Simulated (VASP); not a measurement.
# Cr (I4/mmm) in VASP: further runs, part 2 of 2

VASP 6.6.1. Earlier steps stand in the parts before.

## 3. Single point, PBEsol (strain +0.000 along x and y, +0.025 along z)

Input file INCAR:

```
SYSTEM = Cr
PREC = Accurate ; ENCUT = 520
EDIFF = 1E-6 ; ISMEAR = 0
SIGMA = 0.15 ; LREAL = .False.
LASPH = .True. ; NELM = 100
ALGO = Fast ; ISIF = 2
LWAVE = .False. ; LCHARG = .True.
GGA = PS ; LELF = .True.
LVHAR = .True. ; NBANDS = 12
```

Input file KPOINTS:

```
regular mesh
0
Gamma
  24 24 24
  0 0 0
```

Input file POSCAR:

```
Cr
1.0
   -1.4419500000      1.4419500000      1.4779987500
    1.4419500000     -1.4419500000      1.4779987500
    1.4419500000      1.4419500000     -1.4779987500
Cr
1
Direct
    0.0000000000      0.0000000000      0.0000000000
```

Potentials or basis: VASP PAW PBE potentials, release 64 (Cr_pv).

The run is started by

```
> cat potpaw_PBE.64/Cr_pv/POTCAR > POTCAR
> mpirun -np 1 vasp_std > vasp.out
```

Run time: 75 s. Hardware: 1 thread of Intel Xeon Platinum 8488C (Sapphire Rapids), shared host; peak memory 0.25 GiB.

The run converged. Its results:

```
Free energy            : -10.1520 eV
Pressure               : -22.8 GPa
Band gap on the k mesh : zero (band 6 reaches 12.19 eV, above the bottom of band 7 at 9.24 eV)
```

Stress tensor (GPa, compression positive):
```
-20.31   0.00   0.00
  0.00 -20.31   0.00
  0.00   0.00 -27.65
```

Levels at points of the mesh, in eV from the Fermi level:
| k point | band 2 | band 3 | band 4 | band 5 | band 6 | band 7 | band 8 | band 9 | band 10 | band 11 |
| --- | --- | --- | --- | --- | --- | --- | --- | --- | --- | --- |
| (0.00, 0.00, 0.00) | -42.67 | -42.67 | -7.66 | -0.90 | -0.90 | -0.71 | 0.93 | 1.11 | 7.04 | 21.46 |
| (0.50, 0.00, 0.00) | -42.90 | -42.67 | -4.15 | -2.18 | 0.89 | 0.93 | 1.32 | 2.60 | 7.04 | 9.11 |
| (0.50, 0.50, 0.00) | -42.93 | -42.68 | -4.17 | -2.41 | 1.11 | 1.15 | 1.39 | 2.63 | 7.04 | 9.35 |
| (0.50, 0.50, 0.50) | -43.18 | -43.18 | -4.01 | -3.94 | 2.22 | 2.27 | 2.27 | 7.04 | 9.44 | 10.31 |

Caveat: the cell differs from its parent crystal (strain +0.000 along x and y, +0.025 along z); the PAW data sets were made with another functional, which shifts forces and pressure a little; the run has no spin polarisation. Spin polarisation is off, so any magnetic state and its effect on volume and gap are missing.

## 4. Single point, PBEsol (strain +0.025 along x and y, -0.025 along z)

Input file INCAR:

```
SYSTEM = Cr
ALGO = Fast
EDIFF = 1E-6
ENCUT = 520
GGA = PS
ISIF = 2
ISMEAR = 0
LASPH = .TRUE.
LCHARG = .FALSE.
LREAL = .FALSE.
LWAVE = .FALSE.
NBANDS = 12
NELM = 100
PREC = Accurate
SIGMA = 0.15
```

Input file KPOINTS:

```
k-points
0
G
  24 24 24
  0 0 0
```

Input file POSCAR:

```
Cr
1.0
   -1.4779987500      1.4779987500      1.4059012500
    1.4779987500     -1.4779987500      1.4059012500
    1.4779987500      1.4779987500     -1.4059012500
Cr
1
Direct
    0.0000000000      0.0000000000      0.0000000000
```

The run is started by

```
> cat potpaw_PBE.64/Cr_pv/POTCAR > POTCAR
> mpirun -np 1 vasp_std > vasp.out
```

Run time: 74 s. Hardware: 1 thread of Intel Xeon Platinum 8488C (Sapphire Rapids), shared host; peak memory 0.25 GiB.

Results (log left out):

| Item | Value |
| --- | --- |
| Free energy | -10.1381 eV |
| Pressure | -22.4 GPa |
| Band gap on the k mesh | zero (band 6 reaches 12.21 eV, above the bottom of band 7 at 9.21 eV) |

Stress tensor (GPa, compression positive):
```
-27.46   0.00   0.00
  0.00 -27.46   0.00
  0.00   0.00 -12.13
```

Levels at points of the mesh, in eV from the Fermi level:
| k point | band 3 | band 4 | band 5 | band 6 | band 7 | band 8 | band 9 | band 10 |
| --- | --- | --- | --- | --- | --- | --- | --- | --- |
| (0.00, 0.00, 0.00) | -42.64 | -7.65 | -1.08 | -0.69 | -0.69 | 0.81 | 1.21 | 7.05 |
| (0.50, 0.00, 0.00) | -42.67 | -4.16 | -2.40 | 1.04 | 1.12 | 1.52 | 2.62 | 7.05 |
| (0.50, 0.50, 0.00) | -42.66 | -4.13 | -1.94 | 0.68 | 0.75 | 1.20 | 2.58 | 7.05 |
| (0.50, 0.50, 0.50) | -43.12 | -4.05 | -3.90 | 2.24 | 2.24 | 2.32 | 7.05 | 9.44 |

Caveat: the cell differs from its parent crystal (strain +0.025 along x and y, -0.025 along z); the PAW data sets were made with another functional, which shifts forces and pressure a little; the run has no spin polarisation. Spin polarisation is off, so any magnetic state and its effect on volume and gap are missing.

## 5. Single point, PBEsol (strain +0.000 along x and y, +0.050 along z)

Input file INCAR:

```
PREC = Accurate ; ENCUT = 520
EDIFF = 1E-6 ; ISMEAR = 0
SIGMA = 0.15 ; LREAL = False
LASPH = True ; NELM = 100
ALGO = Fast ; ISIF = 2
LWAVE = False ; LCHARG = False
GGA = PS ; NBANDS = 12
```

Input file KPOINTS:

```
regular mesh
0
Gamma
  24 24 24
```

Input file POSCAR:

```
Cr
1.0
   -1.4419500000      1.4419500000      1.5140475000
    1.4419500000     -1.4419500000      1.5140475000
    1.4419500000      1.4419500000     -1.5140475000
Cr
1
Direct
    0.0000000000      0.0000000000      0.0000000000
```

Potentials or basis: VASP PAW PBE potentials, release 64 (Cr_pv).

The run is started by

```
> cat potpaw_PBE.64/Cr_pv/POTCAR > POTCAR
> mpirun -np 1 vasp_std > vasp.out
```

OUTCAR:

```text
PREC = Accurate
   ENCUT = 520
   EDIFF = 1E-6
   ISMEAR = 0
   LREAL = False
   LASPH = True
   NELM = 100
   ISIF = 2
   GGA = PS

 ion  position               nearest neighbor table
   1  0.000  0.000  0.000-

  LATTYP: Found a body centered tetragonal cell.
 ALAT       =     2.8839000000
 C/A-ratio  =     1.0500000000

  Lattice vectors:

 A1 = (  -1.4419500000,   1.4419500000,   1.5140475000)
 A2 = (   1.4419500000,  -1.4419500000,   1.5140475000)
 A3 = (   1.4419500000,   1.4419500000,  -1.5140475000)
[... 530 lines left out ...]
      3     -33.0550      2.00000
      4       5.6545      2.00000
      5       7.6253      2.00000
      6      10.1028      0.00001
      7      10.4278      0.00000
      8      11.0863      0.00000
      9      12.2874      0.00000
     10      16.6791      0.00000
     11      18.5098      0.00000
     12      26.2685      0.00000

 [... further k-points ...]
[... 5 lines left out ...]
  --------------------------------------------------------------------------------------
  -------------------------------------------------------------------------------------
  Total       -1.7450276     -1.7450276     -2.7820279      0.0000000      0.0000000     -0.0000000
  in kB     -222.0306767   -222.0306767   -353.9746565      0.0000000      0.0000000     -0.0000000
  external PRESSURE =    -266.0120033 kB  Pullay stress =       0.0000000 kB

 VOLUME and BASIS-vectors are now :
 -----------------------------------------------------------------------------
  energy-cutoff  :      520.00
  volume of cell :       12.59
      direct lattice vectors                 reciprocal lattice vectors
    -1.441950000  1.441950000  1.514047500     0.000000000  0.346752661  0.330240630
     1.441950000 -1.441950000  1.514047500     0.346752661  0.000000000  0.330240630
     1.441950000  1.441950000 -1.514047500     0.346752661  0.346752661  0.000000000

 POSITION                                       TOTAL-FORCE (eV/Angst)
 -----------------------------------------------------------------------------------
      0.00000      0.00000      0.00000         0.000000     -0.000000      0.000000
 -----------------------------------------------------------------------------------
    total drift:                                0.000000     -0.000000      0.000000

  FREE ENERGIE OF THE ION-ELECTRON SYSTEM (eV)
  ---------------------------------------------------
  free  energy   TOTEN  =       -10.0928955925 eV

  energy  without entropy=      -10.0845113916  energy(sigma->0) =      -10.08870349
```

OSZICAR:

```text
N       E                     dE             d eps       ncg     rms          rms(c)
DAV:   1     0.801974690080E+02    0.80197E+02   -0.71226E+03 25636   0.117E+03
DAV:   2    -0.108446236315E+02   -0.91042E+02   -0.87850E+02 25936   0.295E+02
DAV:   3    -0.121090667104E+02   -0.12644E+01   -0.12565E+01 28844   0.417E+01
DAV:   4    -0.121160932450E+02   -0.70265E-02   -0.70264E-02 27204   0.312E+00
DAV:   5    -0.121161814016E+02   -0.88157E-04   -0.88157E-04 28088   0.323E-01    0.127E+01
RMM:   6    -0.101278543175E+02    0.19883E+01   -0.55097E+00 27211   0.272E+01    0.243E+00
RMM:   7    -0.101051543703E+02    0.22700E-01   -0.11421E-01 28565   0.408E+00    0.123E+00
RMM:   8    -0.100943365688E+02    0.10818E-01   -0.15210E-02 29701   0.118E+00    0.311E-01
RMM:   9    -0.100928739459E+02    0.14626E-02   -0.39717E-03 29043   0.784E-01    0.356E-02
RMM:  10    -0.100928970224E+02   -0.23076E-04   -0.20854E-04 29814   0.217E-01    0.107E-02
RMM:  11    -0.100928951139E+02    0.19085E-05   -0.22814E-05 30167   0.712E-02    0.304E-03
RMM:  12    -0.100928955925E+02   -0.47858E-06   -0.44282E-06 22549   0.295E-02
   1 F= -.10092896E+02 E0= -.10088703E+02  d E =-.838420E-02
```

It took 74 s on 1 thread of Intel Xeon Platinum 8488C (Sapphire Rapids), shared host; peak memory 0.26 GiB.

What came out:

| Quantity | Value |
| --- | --- |
| Free energy | -10.0929 eV |
| Pressure | -26.6 GPa |
| Band gap on the k mesh | zero (band 6 reaches 11.77 eV, above the bottom of band 7 at 9.03 eV) |

Caveat: the cell differs from its parent crystal (strain +0.000 along x and y, +0.050 along z); the PAW data sets were made with another functional, which shifts forces and pressure a little; the run has no spin polarisation. Spin polarisation is off, so any magnetic state and its effect on volume and gap are missing.

## 6. Overview

| cell | gap on the mesh (eV) | pressure (GPa) |
| --- | --- | --- |
| a = 2.414 Å, angles 108.8, 108.8, 110.9°, 1 atom | none | 8.3 |
| a = 2.519 Å, angles 110.1, 110.1, 108.1°, 1 atom | none | -22.8 |
| a = 2.519 Å, angles 108.1, 108.1, 112.1°, 1 atom | none | -22.4 |
| a = 2.540 Å, angles 110.8, 110.8, 106.8°, 1 atom | none | -26.6 |

Alike in all rows: task single point; level PBEsol; potentials or basis VASP PAW PBE potentials, release 64 (Cr_pv); no spin polarisation; k mesh 24 × 24 × 24; cutoff (eV) 520; smearing gaussian 0.15 eV.

Caveats: the PAW data sets were made with another functional, which shifts forces and pressure a little; the run has no spin polarisation.

Total energies depend on the potentials used, so only differences within one code and one set of settings carry meaning.
